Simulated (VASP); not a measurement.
# MoSeO in VASP: settings compared

The runs below take MoSeO through single point, relaxation of cell and atoms, with PBE, r2SCAN, PBEsol.

All numbers are computed with VASP 6.6.1; they aren't measurements. Logs are shortened: lines on timing, memory, paths and dates and some standing lists are left out, and cuts for length are marked.

## (1) The cell of the first run

The cell holds a slab with vacuum, 3 atoms: a = 3.120 Å, b = 3.120 Å, c = 29.714 Å, α = 90.00°, β = 90.00°, γ = 120.00°.

## (2) Single point, PBE

INCAR

```
SYSTEM = MoSeO
PREC = Accurate
ENCUT = 520
EDIFF = 1E-6
ISMEAR = -1
SIGMA = 0.02
LREAL = .False.
LASPH = .True.
NELM = 60
ALGO = Normal
ISIF = 2
LWAVE = .False.
LCHARG = .False.
LDIPOL = .True.
IDIPOL = 3
DIPOL = 0.5 0.5 0.303
GGA = PE
NBANDS = 20
```

KPOINTS

```
Automatic mesh
0
Gamma
  12 12 1
  0 0 0
```

POSCAR

```
MoSeO
1.0
    3.1195298631      0.0000000000      0.0000000000
   -1.5597649316      2.7015921093      0.0000000000
    0.0000000000      0.0000000000     29.7142257640
Mo O Se
1 1 1
Direct
    0.0000000000      0.0000000000      0.3116551365
    0.3333333333      0.6666666667      0.3452924614
    0.6666666667      0.3333333333      0.2517080815
```

Potentials or basis: VASP PAW PBE potentials, release 64 (Mo_sv, O, Se).

The run is started by

```bash
$ cat potpaw_PBE.64/Mo_sv/POTCAR potpaw_PBE.64/O/POTCAR potpaw_PBE.64/Se/POTCAR > POTCAR
$ mpirun -np 1 vasp_std > vasp.out
```

OUTCAR:

```text
SYSTEM = MoSeO
   PREC = Accurate
   ENCUT = 520
   EDIFF = 1E-6
   ISMEAR = -1
   LREAL = .False.
   LASPH = .True.
   NELM = 60
   ISIF = 2
   GGA = PE

 ion  position               nearest neighbor table
   1  0.000  0.000  0.312-   2 2.06   2 2.06   2 2.06   3 2.53   3 2.53   3 2.53
   2  0.333  0.667  0.345-   1 2.06   1 2.06   1 2.06
   3  0.667  0.333  0.252-   1 2.53   1 2.53   1 2.53

  LATTYP: Found a hexagonal cell.
 ALAT       =     3.1195298631
 C/A-ratio  =     9.5252256167

  Lattice vectors:

 A1 = (   3.1195298631,   0.0000000000,   0.0000000000)
 A2 = (  -1.5597649316,   2.7015921093,   0.0000000000)
 A3 = (   0.0000000000,   0.0000000000,  29.7142257640)

Analysis of symmetry for initial positions (statically):
=====================================================================
 Subroutine PRICEL returns:
 Original cell was already a primitive cell.

 Routine SETGRP: Setting up the symmetry group for a
 hexagonal supercell.

 Subroutine GETGRP returns: Found  6 space group operations
 (whereof  6 operations were pure point group operations)
 out of a pool of 24 trial point group operations.

The static configuration has the point symmetry C_3v.

Analysis of symmetry for dynamics (positions and initial velocities):
=====================================================================
 Subroutine PRICEL returns:
 Original cell was already a primitive cell.

 Routine SETGRP: Setting up the symmetry group for a
 hexagonal supercell.

 Subroutine GETGRP returns: Found  6 space group operations
 (whereof  6 operations were pure point group operations)
 out of a pool of 24 trial point group operations.

The dynamic configuration has the point symmetry C_3v.

 Subroutine INISYM returns: Found  6 space group operations
 (whereof  6 operations are pure point group operations),
 and found     1 'primitive' translations

----------------------------------------------------------------------------------------

                                     Primitive cell

  volume of cell :     250.4225

  direct lattice vectors                    reciprocal lattice vectors
     3.119529863  0.000000000  0.000000000     0.320561124  0.185076051  0.000000000
    -1.559764932  2.701592109  0.000000000     0.000000000  0.370152103  0.000000000
     0.000000000  0.000000000 29.714225764     0.000000000  0.000000000  0.033653914

  length of vectors
     3.119529863  3.119529863 29.714225764     0.370152103  0.370152103  0.033653914

  position of ions in fractional coordinates (direct lattice)
     0.000000000  0.000000000  0.311655137
     0.333333333  0.666666667  0.345292461
     0.666666667  0.333333333  0.251708081

  ion indices of the primitive-cell ions
   primitive index   ion index
                 1           1
                 2           2
                 3           3

----------------------------------------------------------------------------------------

 KPOINTS: Automatic mesh

Automatic generation of k-mesh.
 Grid dimensions read from file:
 generate k-points for:   12   12    1

 Generating k-lattice:

  Cartesian coordinates                     Fractional coordinates (reciprocal lattice)
     0.026713427  0.015423004  0.000000000     0.083333333  0.000000000  0.000000000
     0.000000000  0.030846009  0.000000000     0.000000000  0.083333333  0.000000000
     0.000000000  0.000000000  0.033653914     0.000000000  0.000000000  1.000000000

  Length of vectors
     0.030846009  0.030846009  0.033653914

  Shift w.r.t. Gamma in fractional coordinates (k-lattice)
     0.000000000  0.000000000  0.000000000

 Subroutine IBZKPT returns following result:
 ===========================================

 Found     19 irreducible k-points:

 Following reciprocal coordinates:
            Coordinates               Weight
  0.000000  0.000000  0.000000      1.000000
  0.083333 -0.000000  0.000000      6.000000
  0.166667  0.000000  0.000000      6.000000
  0.250000  0.000000  0.000000      6.000000
  0.333333 -0.000000  0.000000      6.000000
  0.416667  0.000000  0.000000      6.000000
[... 11 lines left out ...]
  0.333333  0.250000  0.000000     12.000000
  0.333333  0.333333  0.000000      2.000000
   k-points           NKPTS =     19   k-points in BZ     NKDIM =     19   number of bands    NBANDS=     20
   number of dos      NEDOS =    301   number of ions     NIONS =      3
   total plane-waves  NPLWV = 129024
   dimension x,y,z NGX =    24 NGY =   24 NGZ =  224
   dimension x,y,z NGXF=    48 NGYF=   48 NGZF=  448
   ions per type =               1   1   1
   NGX,Y,Z   is equivalent  to a cutoff of  12.79, 12.79, 12.53 a.u.
   NGXF,Y,Z  is equivalent  to a cutoff of  25.58, 25.58, 25.06 a.u.
 SYSTEM =  MoSeO
   PREC   = accura    normal or accurate (medium, high low for compatibility)
   ISTART =      0    job   : 0-new  1-cont  2-samecut
   ICHARG =      2    charge: 1-file 2-atom 10-const
   ISPIN  =      1    spin polarized calculation?
   LNONCOLLINEAR =      F non collinear calculations
   LSORBIT =      F    spin-orbit coupling
   LASPH  =      T    aspherical Exc in radial PAW
   ENCUT  =  520.0 eV  38.22 Ry    6.18 a.u.   5.80  5.80 55.25*2*pi/ulx,y,z
   NELM   =     60;   NELMIN=  2; NELMDL= -5     # of ELM steps
   EDIFF  = 0.1E-05   stopping-criterion for ELM
   LREAL  =      F    real-space projection
   EDIFFG = 0.1E-04   stopping-criterion for IOM
   NSW    =      0    number of steps for IOM
   IBRION =     -1    ionic relax: 0-MD 1-quasi-New 2-CG
   NFREE  =      0    steps in history (QN), initial steepest desc. (CG)
   ISIF   =      2    stress and relaxation
   ISYM   =      2    0-nonsym 1-usesym 2-fastsym
   POTIM  = 0.5000    time-step for ionic-motion
   TEBEG  =    0.0;   TEEND  =   0.0 temperature during run
   PSTRESS=    0.0 pullay stress
   NELECT =      26.0000    total number of electrons
   NUPDOWN=      -1.0000    fix difference up-down
   EMIN   =  10.00;   EMAX   =-10.00  energy-range for DOS
   EFERMI =   0.00;   METHOD = LEGACY
   ISMEAR =    -1;   SIGMA  =   0.02  broadening in eV -4-tet -1-fermi 0-gaus
   EFERMI_NEDOS =   21; number of points for ismear=-14 and -15
   IALGO  =     38    algorithm
   IMIX   =      4    mixing-type and parameters
     AMIX     =   0.40;   BMIX     =  1.00
     AMIX_MAG =   1.60;   BMIX_MAG =  1.00
  volume/ion in A,a.u.               =      83.47       563.31
  Fermi-wavevector in a.u.,A,eV,Ry     =   0.769440  1.454031  8.055168  0.592038
  Thomas-Fermi vector in A             =   1.870429
   LORBIT       =      0    0 simple, 1 ext, 2 COOP (PROOUT), +10 PAW based schemes
   GGA     = PE    functional components
   LHFCALC =     F    Hartree Fock is set to
   AEXX    =    0.0000 exact exchange contribution
   IVDW    =     0    specifies the selected vdW correction
   LEPSILON=     F    determine dielectric tensor
   LRPA    =     F    only Hartree local field effects (RPA)
 non-spin polarized calculation
  energy-cutoff  :      520.00
  volume of cell :      250.42
 maximum number of plane-waves:      6784
 NGX is ok and might be reduce to    24
   NGX = 11   NGY = 11   NGZ =111

 number of electron      25.9999997 magnetization

 dipolmoment           0.000000      0.000000      0.061533 electrons x Angstroem

 Free energy of the ion-electron system (eV)
  ---------------------------------------------------
  ext. energy  EPLUGINS =         0.00000000
  ---------------------------------------------------
  free energy    TOTEN  =       -22.16892922 eV

  energy without entropy =      -22.16841145  energy(sigma->0) =      -22.16867034

 E-fermi :  -2.6300     XC(G=0):  -2.4236

 val. band max:       -2.7310402379   @ k =   0.0000   0.0000   0.0000
 cond. band min:      -2.6245379123   @ k =   0.3333   0.3333   0.0000
 fundamental gap:      0.1065023255
 Fermi energy:        -2.6299767910

 k-point     1 :       0.0000    0.0000    0.0000
  band No.  band energies     occupation
      1     -64.7233      2.00000
      2     -38.8247      2.00000
      3     -38.6334      2.00000
      4     -38.6334      2.00000
      5     -22.0773      2.00000
      6     -17.8553      2.00000
[... 12 lines left out ...]
     19       1.7085      0.00000
     20       1.9886      0.00000

 k-point     2 :       0.0833   -0.0000    0.0000
  band No.  band energies     occupation
      1     -64.7199      2.00000
      2     -38.8184      2.00000
      3     -38.6676      2.00000
      4     -38.6407      2.00000
      5     -22.0448      2.00000
      6     -17.7735      2.00000
[... 12 lines left out ...]
     19       1.8930      0.00000
     20       2.1927      0.00000

 k-point     3 :       0.1667    0.0000    0.0000
  band No.  band energies     occupation
      1     -64.7106      2.00000
      2     -38.8059      2.00000
      3     -38.7551      2.00000
      4     -38.6606      2.00000
      5     -21.9639      2.00000
      6     -17.5276      2.00000
[... 12 lines left out ...]
     19       2.3528      0.00000
     20       2.7001      0.00000

 k-point     4 :       0.2500    0.0000    0.0000
  band No.  band energies     occupation
      1     -64.6979      2.00000
      2     -38.8928      2.00000
      3     -38.7684      2.00000
      4     -38.6877      2.00000
      5     -21.8721      2.00000
      6     -17.1267      2.00000
[... 314 lines left out ...]
 k-point    18 :       0.3333    0.2500    0.0000
  band No.  band energies     occupation
      1     -64.6676      2.00000
      2     -39.0483      2.00000
      3     -38.8878      2.00000
      4     -38.7097      2.00000
      5     -21.7040      2.00000
      6     -15.7564      2.00000
[... 12 lines left out ...]
     19       5.8809      0.00000
     20       6.2337      0.00000

 k-point    19 :       0.3333    0.3333    0.0000
  band No.  band energies     occupation
      1     -64.6659      2.00000
      2     -39.0134      2.00000
      3     -38.9433      2.00000
      4     -38.7064      2.00000
      5     -21.6929      2.00000
      6     -15.6641      2.00000
[... 12 lines left out ...]
     19       5.3802      0.00000
     20       7.1812      0.00000

------------------------ aborting loop because EDIFF is reached ----------------------------------------

 vacuum level on the upper side and lower side of the slab       (xc-potential included)         0.641        -0.656

  FORCE on cell =-STRESS in cart. coord.  units (eV):
  Direction    XX          YY          ZZ          XY          YZ          ZX
  --------------------------------------------------------------------------------------
  -------------------------------------------------------------------------------------
  Total        0.5963650      0.5963650      1.0278113     -0.0000000      0.0000000      0.0000000
  in kB        3.8154817      3.8154817      6.5758307     -0.0000000      0.0000000      0.0000000
  external PRESSURE =       4.7355980 kB  Pullay stress =       0.0000000 kB

 VOLUME and BASIS-vectors are now :
 -----------------------------------------------------------------------------
  energy-cutoff  :      520.00
  volume of cell :      250.42
      direct lattice vectors                 reciprocal lattice vectors
     3.119529863  0.000000000  0.000000000     0.320561124  0.185076051  0.000000000
    -1.559764932  2.701592109  0.000000000     0.000000000  0.370152103  0.000000000
     0.000000000  0.000000000 29.714225764     0.000000000  0.000000000  0.033653914

 POSITION                                       TOTAL-FORCE (eV/Angst)
 -----------------------------------------------------------------------------------
      0.00000      0.00000      9.26059         0.000000      0.000000      0.056910
     -0.00000      1.80106     10.26010        -0.000000      0.000000      0.343242
      1.55976      0.90053      7.47931        -0.000000     -0.000000     -0.400152
 -----------------------------------------------------------------------------------
    total drift:                               -0.000000     -0.000000     -0.000967

  FREE ENERGIE OF THE ION-ELECTRON SYSTEM (eV)
  ---------------------------------------------------
  free  energy   TOTEN  =       -22.1689292239 eV

  energy  without entropy=      -22.1684114464  energy(sigma->0) =      -22.16867034

 vacuum level on the upper side and lower side of the slab         2.925         1.603
```

Wall time 59 s (1 thread of Intel Xeon 6975P-C (Granite Rapids), shared host); peak memory 0.4 GiB.

What came out:

| Item | Value |
| --- | --- |
| Free energy | -22.1689 eV |
| Largest force | 0.400 eV/Å |
| Band gap on the k mesh | zero (bands 13 and 14 overlap by 0.11 eV) |

Forces on the atoms (eV/Å):
```
Mo   0.000  0.000  0.057
O    0.000  0.000  0.343
Se   0.000  0.000 -0.400
```

## (3) Single point, r2SCAN

POSCAR is that of step 2.

INCAR.step1

```
PREC = Accurate
ENCUT = 520
ISMEAR = -1
SIGMA = 0.02
LREAL = False
LASPH = True
NELM = 80
LDIPOL = True
IDIPOL = 3
DIPOL = 0.5 0.5 0.303
NBANDS = 20
GGA = PE
ALGO = Normal
EDIFF = 1E-4
LWAVE = True
LCHARG = False
```

INCAR.step2

```
PREC = Accurate
ENCUT = 520
EDIFF = 1E-7
ISMEAR = -1
SIGMA = 0.02
LREAL = False
LASPH = True
NELM = 80
ALGO = Normal
ISIF = 2
LWAVE = False
LCHARG = True
LDIPOL = True
IDIPOL = 3
DIPOL = 0.5 0.5 0.303
METAGGA = R2SCAN
LMIXTAU = True
LELF = True
LVHAR = True
LVACPOTAV = True
NBANDS = 20
ISTART = 1
```

KPOINTS

```
regular mesh
0
Gamma
  12 12 1
```

Potentials or basis: VASP PAW PBE potentials, release 64 (Mo_sv, O, Se).

The run is started by

```bash
$ cat potpaw_PBE.64/Mo_sv/POTCAR potpaw_PBE.64/O/POTCAR potpaw_PBE.64/Se/POTCAR > POTCAR
$ cp INCAR.step1 INCAR
$ mpirun -np 1 vasp_std > vasp.out
$ cp INCAR.step2 INCAR
$ mpirun -np 1 vasp_std > vasp.out
```

Wall time 4.6 min (1 thread of Intel Xeon 6975P-C (Granite Rapids), shared host); peak memory 0.46 GiB.

It converged, with:

| Property | Result |
| --- | --- |
| Free energy | -49.2551 eV |
| Largest force | 0.061 eV/Å |
| Band gap on the k mesh | zero (bands 13 and 14 overlap by 0.15 eV) |
| Work function of the upper face | 5.73 eV |
| Work function of the lower face | 4.39 eV |

Forces in eV/Å, atoms in the order of the input:
```
Mo   0.000  0.000 -0.017
O    0.000  0.000  0.061
Se   0.000  0.000 -0.043
```

Levels at points of the mesh, in eV from the Fermi level:
```
           k point  band 11  band 12  band 13  band 14  band 15  band 16
(0.00, 0.00, 0.00)    -0.77    -0.77    -0.15    -0.15     0.08     4.01
(0.50, 0.00, 0.00)    -3.91    -2.03    -1.09     1.12     1.22     3.77
```

Caveat: the PAW data sets were made with another functional, which shifts forces and pressure a little.

(Part 1 of 2 ends here.)

The gap in the log of VASP goes by the Fermi energy; the results here count the filled bands.